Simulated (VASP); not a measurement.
# MnSe (Fm-3m) in VASP: further runs

MnSe is run at these levels: LDA+U; tasks: single point.

All numbers are computed with VASP 6.6.1; they aren't measurements. Logs are shortened: lines on timing, memory, paths and dates and some standing lists are left out, and cuts for length are marked.

**1. The cell of the first run**

The structure is cubic, space group Fm-3m (No. 225). Conventional cell: a = 5.448 Å, b = 5.448 Å, c = 5.448 Å, α = 90.00°, β = 90.00°, γ = 90.00°. Mn (site symmetry m-3m) has 6 Se at 2.72 Å within 3.6 Å. Within 3.6 Å of Se (site symmetry m-3m) lie 6 Mn at 2.72 Å.

**2. Single point, LDA+U, collinear spin, ferrimagnetic start**

The input, INCAR:

```
PREC     = Accurate       # precision mode
ENCUT    = 500            # plane-wave cutoff, eV
EDIFF    = 1E-6           # SCF threshold, eV
ISMEAR   = 0              # smearing method
SIGMA    = 0.05           # smearing width, eV
LREAL    = F              # projectors in reciprocal space
LASPH    = T              # aspherical terms in the spheres
NELM     = 200            # most SCF steps
ALGO     = Normal         # electronic algorithm
ISIF     = 2              # what is computed and relaxed
LWAVE    = F              # write WAVECAR
LCHARG   = F              # write CHGCAR
ISPIN    = 2              # spin polarisation
MAGMOM   = 4.68 -0.46     # initial moments
LORBIT   = 11             # projections on sites
NUPDOWN  = 3.75           # fixed moment
LMAXMIX  = 4              # l up to which the mixer works
LDAU     = T              # DFT+U
LDAUTYPE = 2            
LDAUL    = 2 -1           # shell
LDAUU    = 8 0            # U, eV
LDAUJ    = 0 0          
LDAUPRINT= 1            
GGA      = CA             # functional
NBANDS   = 20             # bands
GGA_COMPAT= F
```

The input, KPOINTS:

```
regular mesh
0
Gamma
  6 6 6
```

The input, POSCAR:

```
MnSe
1.0
    0.0000000000      2.7239995800      2.7239995800
    2.7239995800      0.0000000000      2.7239995800
    2.7239995800      2.7239995800      0.0000000000
Mn Se
1 1
Direct
    0.0000000000      0.0000000000      0.0000000000
    0.5000000000      0.5000000000      0.5000000000
```

Potentials or basis: VASP PAW LDA potentials, release 64 (Mn_pv, Se).

The run is started by

```bash
$ cat potpaw_LDA.64/Mn_pv/POTCAR potpaw_LDA.64/Se/POTCAR > POTCAR
$ mpirun -np 1 vasp_std > vasp.out
```

OUTCAR:

```text
PREC = Accurate
   ENCUT = 500
   EDIFF = 1E-6
   ISMEAR = 0
   LREAL = F
   LASPH = T
   NELM = 200
   ISIF = 2
   ISPIN = 2
   LORBIT = 11
   NUPDOWN = 3.75
   GGA = CA

 ion  position               nearest neighbor table
   1  0.000  0.000  0.000-   2 2.72   2 2.72   2 2.72   2 2.72   2 2.72   2 2.72
   2  0.500  0.500  0.500-   1 2.72   1 2.72   1 2.72   1 2.72   1 2.72   1 2.72

  LATTYP: Found a face centered cubic cell.
 ALAT       =     5.4479991600

  Lattice vectors:

 A1 = (   0.0000000000,   2.7239995800,   2.7239995800)
 A2 = (   2.7239995800,   0.0000000000,   2.7239995800)
 A3 = (   2.7239995800,   2.7239995800,   0.0000000000)

Analysis of symmetry for initial positions (statically):
=====================================================================
 Subroutine PRICEL returns:
 Original cell was already a primitive cell.

 Routine SETGRP: Setting up the symmetry group for a
 face centered cubic supercell.

 Subroutine GETGRP returns: Found 48 space group operations
 (whereof 48 operations were pure point group operations)
 out of a pool of 48 trial point group operations.

The static configuration has the point symmetry O_h .

Analysis of symmetry for dynamics (positions and initial velocities):
=====================================================================
 Subroutine PRICEL returns:
 Original cell was already a primitive cell.

 Routine SETGRP: Setting up the symmetry group for a
 face centered cubic supercell.

 Subroutine GETGRP returns: Found 48 space group operations
 (whereof 48 operations were pure point group operations)
 out of a pool of 48 trial point group operations.

The dynamic configuration has the point symmetry O_h .

Analysis of structural, dynamic, and magnetic symmetry:
=====================================================================
 Subroutine PRICEL returns:
 Original cell was already a primitive cell.

 Routine SETGRP: Setting up the symmetry group for a
 face centered cubic supercell.

 Subroutine GETGRP returns: Found 48 space group operations
 (whereof 48 operations were pure point group operations)
 out of a pool of 48 trial point group operations.

The overall configuration has the point symmetry O_h .
[... 159 lines left out ...]
  o =  0.9118  v =  0.0000 -0.0000 -1.0000  0.0000 -0.0007  0.0000  0.0000  0.0000  0.0000  0.0000      0.0000  0.0000  0.0000  0.0000  0.0000  0.0000  0.0000  0.0000  0.0000  0.0000
  o =  0.9118  v =  0.0000 -0.0000  0.0007  0.0000 -1.0000  0.0000  0.0000  0.0000  0.0000  0.0000      0.0000  0.0000  0.0000  0.0000  0.0000  0.0000  0.0000  0.0000  0.0000  0.0000
  o =  0.9389  v =  1.0000  0.0000  0.0000  0.0000  0.0000  0.0000  0.0000  0.0000  0.0000  0.0000      0.0000  0.0000  0.0000  0.0000  0.0000  0.0000  0.0000  0.0000  0.0000  0.0000
  o =  0.9389  v =  0.0000 -0.9991  0.0000 -0.0425  0.0000  0.0000  0.0000  0.0000  0.0000  0.0000      0.0000  0.0000  0.0000  0.0000  0.0000  0.0000  0.0000  0.0000  0.0000  0.0000
  o =  0.9389  v =  0.0000 -0.0425  0.0000  0.9991  0.0000  0.0000  0.0000  0.0000  0.0000  0.0000      0.0000  0.0000  0.0000  0.0000  0.0000  0.0000  0.0000  0.0000  0.0000  0.0000

 number of electron      18.9999998 magnetization       3.7499507

 Free energy of the ion-electron system (eV)
  ---------------------------------------------------
  ext. energy  EPLUGINS =         0.00000000
  ---------------------------------------------------
  free energy    TOTEN  =       -10.05147555 eV

  energy without entropy =      -10.04893207  energy(sigma->0) =      -10.05020381

 E-fermi :   7.9655     XC(G=0): -10.6628

 val. band max:        7.9341158893   @ k =   0.5000   0.3333   0.1667
 cond. band min:       3.9719136407   @ k =  -0.3333   0.3333   0.0000
 fundamental gap:     -3.9622022486
 Fermi energy:         3.9548446277

 spin component 1

 k-point     1 :       0.0000    0.0000    0.0000
  band No.  band energies     occupation
      1     -44.4107      1.00000
      2     -44.4107      1.00000
      3     -44.4107      1.00000
      4      -8.9120      1.00000
      5      -0.6170      1.00000
      6      -0.6170      1.00000
[... 344 lines left out ...]
      6      -0.7694      1.00000
[... 12 lines left out ...]
     19      20.6197      0.00000
     20      20.7744      0.00000
 Fermi energy:         7.9655177438

 spin component 2

 k-point     1 :       0.0000    0.0000    0.0000
  band No.  band energies     occupation
      1     -40.2000      1.00000
      2     -40.2000      1.00000
      3     -40.2000      1.00000
      4      -9.1441      1.00000
      5       3.8777      1.00000
      6       3.8777      1.00000
[... 357 lines left out ...]
     19      20.3347      0.00000
     20      22.3275      0.00000

------------------------ aborting loop because EDIFF is reached ----------------------------------------

  FORCE on cell =-STRESS in cart. coord.  units (eV):
  Direction    XX          YY          ZZ          XY          YZ          ZX
  --------------------------------------------------------------------------------------
  -------------------------------------------------------------------------------------
  Total       -1.3754620     -1.3754620     -1.3754620     -0.0000000      0.0000000      0.0000000
  in kB      -54.5140026    -54.5140026    -54.5140026     -0.0000000      0.0000000      0.0000000
  external PRESSURE =     -54.5140026 kB  Pullay stress =       0.0000000 kB

 VOLUME and BASIS-vectors are now :
 -----------------------------------------------------------------------------
  energy-cutoff  :      500.00
  volume of cell :       40.43
      direct lattice vectors                 reciprocal lattice vectors
     0.000000000  2.723999580  2.723999580    -0.183553626  0.183553626  0.183553626
     2.723999580  0.000000000  2.723999580     0.183553626 -0.183553626  0.183553626
     2.723999580  2.723999580  0.000000000     0.183553626  0.183553626 -0.183553626

 POSITION                                       TOTAL-FORCE (eV/Angst)
 -----------------------------------------------------------------------------------
      0.00000      0.00000      0.00000         0.000000     -0.000000      0.000000
      2.72400      2.72400      2.72400        -0.000000      0.000000     -0.000000
 -----------------------------------------------------------------------------------
    total drift:                               -0.000000      0.000000      0.000000

  FREE ENERGIE OF THE ION-ELECTRON SYSTEM (eV)
  ---------------------------------------------------
  free  energy   TOTEN  =       -10.0514755529 eV

  energy  without entropy=      -10.0489320678  energy(sigma->0) =      -10.05020381

 total charge

# of ion       s       p       d       tot
------------------------------------------
    1        0.255   6.147   4.975  11.376
    2        1.471   2.298   0.048   3.818
--------------------------------------------------
tot          1.726   8.445   5.023  15.194

 magnetization (x)

# of ion       s       p       d       tot
------------------------------------------
    1        0.001   0.011   4.277   4.290
    2       -0.007  -0.316  -0.020  -0.343
--------------------------------------------------
tot         -0.006  -0.305   4.257   3.947
```

OSZICAR:

```text
N       E                     dE             d eps       ncg     rms          rms(c)
DAV:   1     0.156439280229E+03    0.15644E+03   -0.99040E+03  1280   0.927E+02
DAV:   2    -0.106163759155E+01   -0.15750E+03   -0.15054E+03  1348   0.273E+02
DAV:   3    -0.867830452878E+01   -0.76167E+01   -0.75108E+01  1480   0.657E+01
DAV:   4    -0.876322455921E+01   -0.84920E-01   -0.84869E-01  1432   0.704E+00
DAV:   5    -0.876433365188E+01   -0.11091E-02   -0.11091E-02  1444   0.825E-01    0.887E+00
DAV:   6    -0.976288225392E+01   -0.99855E+00   -0.46374E+00  1412   0.278E+01    0.111E+01
DAV:   7    -0.100662590318E+02   -0.30338E+00   -0.56148E-01  1360   0.867E+00    0.481E+00
DAV:   8    -0.100561698258E+02    0.10089E-01   -0.79065E-02  1564   0.278E+00    0.233E+00
DAV:   9    -0.100513966607E+02    0.47732E-02   -0.10794E-02  1368   0.975E-01    0.528E-01
DAV:  10    -0.100514530991E+02   -0.56438E-04   -0.17880E-03  1376   0.582E-01    0.147E-01
DAV:  11    -0.100514611595E+02   -0.80603E-05   -0.16174E-04  1500   0.130E-01    0.504E-02
DAV:  12    -0.100514697837E+02   -0.86242E-05   -0.25572E-05  1376   0.411E-02    0.222E-02
DAV:  13    -0.100514747062E+02   -0.49225E-05   -0.21253E-06  1328   0.117E-02    0.118E-02
DAV:  14    -0.100514755529E+02   -0.84676E-06   -0.86326E-07  1008   0.121E-02
   1 F= -.10051476E+02 E0= -.10050204E+02  d E =-.254349E-02  mag=     3.7501
```

Wall time 19 s (1 thread of Intel Xeon (Emerald Rapids), shared host); peak memory 0.15 GiB.

What came out:

```yaml
Free_energy: -10.0515 eV
Pressure: -5.5 GPa
Net_moment: 3.75 μB per cell
Site_moments: Mn +4.29; Se -0.34 μB
Valence_electrons_inside_the_program's_atomic_spheres: Mn 11.38; Se 3.82
```

Eigenvalues of the final occupation matrices:
```csv
site,spin,trace,eigenvalues
site 1 d,1,4.64,0.91 0.91 0.94 0.94 0.94
site 1 d,2,0.35,0.05 0.05 0.09 0.09 0.09
```

Caveat: the cell stands under tension; the total moment is fixed, so each spin has its own Fermi level and the state may be an excited one; a cell with one magnetic atom can't hold antiferromagnetic order, which such compounds often take. The state reached can hang on the start; a lower one may exist.

**3. Single point, LDA+U, collinear spin, ferromagnetic start**

The input, INCAR:

```
PREC = Accurate
ENCUT = 500
EDIFF = 1E-6
ISMEAR = 0
SIGMA = 0.05
LREAL = F
LASPH = T
NELM = 200
ALGO = Normal
ISIF = 2
LWAVE = F
LCHARG = F
ISPIN = 2
MAGMOM = 5.09 0.03
LORBIT = 11
NUPDOWN = 5.0
LMAXMIX = 4
LDAU = T
LDAUTYPE = 2
LDAUL = 2 -1
LDAUU = 8 0
LDAUJ = 0 0
LDAUPRINT = 1
GGA = CA
NBANDS = 20
GGA_COMPAT = F
```

The input, KPOINTS:

```
Automatic mesh
0
Gamma
  6 6 6
```

POSCAR is that of step 2.

Potentials or basis: VASP PAW LDA potentials, release 64 (Mn_pv, Se).

The run is started by

```bash
$ cat potpaw_LDA.64/Mn_pv/POTCAR potpaw_LDA.64/Se/POTCAR > POTCAR
$ mpirun -np 1 vasp_std > vasp.out
```

OUTCAR:

```text
PREC = Accurate
   ENCUT = 500
   EDIFF = 1E-6
   ISMEAR = 0
   LREAL = F
   LASPH = T
   NELM = 200
   ISIF = 2
   ISPIN = 2
   LORBIT = 11
   NUPDOWN = 5.0
   GGA = CA

 ion  position               nearest neighbor table
   1  0.000  0.000  0.000-   2 2.72   2 2.72   2 2.72   2 2.72   2 2.72   2 2.72
   2  0.500  0.500  0.500-   1 2.72   1 2.72   1 2.72   1 2.72   1 2.72   1 2.72

  LATTYP: Found a face centered cubic cell.
 ALAT       =     5.4479991600

  Lattice vectors:

[... 975 lines left out ...]
  in kB        1.8283932      1.8283932      1.8283932      0.0000000      0.0000000      0.0000000
  external PRESSURE =       1.8283932 kB  Pullay stress =       0.0000000 kB

 VOLUME and BASIS-vectors are now :
 -----------------------------------------------------------------------------
  energy-cutoff  :      500.00
  volume of cell :       40.43
      direct lattice vectors                 reciprocal lattice vectors
     0.000000000  2.723999580  2.723999580    -0.183553626  0.183553626  0.183553626
     2.723999580  0.000000000  2.723999580     0.183553626 -0.183553626  0.183553626
     2.723999580  2.723999580  0.000000000     0.183553626  0.183553626 -0.183553626

 POSITION                                       TOTAL-FORCE (eV/Angst)
 -----------------------------------------------------------------------------------
      0.00000      0.00000      0.00000         0.000000      0.000000      0.000000
      2.72400      2.72400      2.72400        -0.000000     -0.000000     -0.000000
 -----------------------------------------------------------------------------------
    total drift:                               -0.000000      0.000000      0.000000

  FREE ENERGIE OF THE ION-ELECTRON SYSTEM (eV)
  ---------------------------------------------------
  free  energy   TOTEN  =       -11.9728501619 eV

  energy  without entropy=      -11.9728501619  energy(sigma->0) =      -11.97285016

 total charge

# of ion       s       p       d       tot
------------------------------------------
    1        0.236   6.170   4.885  11.291
    2        1.444   2.477   0.020   3.941
--------------------------------------------------
tot          1.680   8.647   4.905  15.232

 magnetization (x)

# of ion       s       p       d       tot
------------------------------------------
    1        0.042   0.032   4.612   4.685
    2        0.012   0.019   0.009   0.040
--------------------------------------------------
tot          0.053   0.051   4.621   4.726
```

OSZICAR:

```text
N       E                     dE             d eps       ncg     rms          rms(c)
DAV:   1     0.156201216908E+03    0.15620E+03   -0.10022E+04  1288   0.932E+02
DAV:   2    -0.256184089114E+01   -0.15876E+03   -0.15232E+03  1348   0.275E+02
DAV:   3    -0.102923847284E+02   -0.77305E+01   -0.76616E+01  1480   0.662E+01
DAV:   4    -0.103764324011E+02   -0.84048E-01   -0.84016E-01  1432   0.701E+00
DAV:   5    -0.103775257435E+02   -0.10933E-02   -0.10933E-02  1448   0.821E-01    0.925E+00
DAV:   6    -0.112942211306E+02   -0.91670E+00   -0.42542E+00  1436   0.265E+01    0.101E+01
DAV:   7    -0.118050974022E+02   -0.51088E+00   -0.55565E-01  1352   0.666E+00    0.580E+00
DAV:   8    -0.119612505827E+02   -0.15615E+00   -0.10249E-01  1368   0.344E+00    0.311E+00
DAV:   9    -0.119713488346E+02   -0.10098E-01   -0.16117E-02  1480   0.122E+00    0.437E-01
DAV:  10    -0.119723534972E+02   -0.10047E-02   -0.24492E-03  1404   0.506E-01    0.189E-01
DAV:  11    -0.119727663056E+02   -0.41281E-03   -0.42738E-04  1388   0.209E-01    0.805E-02
DAV:  12    -0.119728447943E+02   -0.78489E-04   -0.44486E-05  1432   0.658E-02    0.447E-02
DAV:  13    -0.119728460393E+02   -0.12451E-05   -0.45723E-06  1492   0.149E-02    0.136E-02
DAV:  14    -0.119728500074E+02   -0.39681E-05   -0.13465E-06  1300   0.132E-02    0.341E-03
DAV:  15    -0.119728501619E+02   -0.15445E-06   -0.22685E-07   680   0.397E-03
   1 F= -.11972850E+02 E0= -.11972850E+02  d E =-.276640E-16  mag=     5.0000
```

stdout:

```text
POSCAR found type information on POSCAR MnSe
 POSCAR found :  2 types and       2 ions
 scaLAPACK will be used
 LDA part: xc-table for (Slater(with rela. corr.)+CA(PZ))
 , standard interpolation
 POSCAR, INCAR and KPOINTS ok, starting setup
 FFT: planning ... GRIDC
 FFT: planning ... GRID_SOFT
 FFT: planning ... GRID
 WAVECAR not read
 entering main loop
```

Run time: 19 s. Hardware: 1 thread of Intel Xeon 8481C, shared host; peak memory 0.15 GiB.

What came out:

- Free energy: -11.9729 eV
- Pressure: 0.2 GPa
- Net moment: 5.00 μB per cell
- Site moments: Mn +4.68; Se +0.04 μB
- Valence electrons inside the program's atomic spheres: Mn 11.29; Se 3.94

Eigenvalues of the final occupation matrices:
| site | spin | trace | eigenvalues |
| --- | --- | --- | --- |
| site 1 d | 1 | 4.76 | 0.94 0.94 0.94 0.96 0.96 |
| site 1 d | 2 | 0.14 | 0.01 0.01 0.01 0.05 0.05 |

Caveat: the total moment is fixed, so each spin has its own Fermi level and the state may be an excited one; a cell with one magnetic atom can't hold antiferromagnetic order, which such compounds often take. The state reached can hang on the start; a lower one may exist.
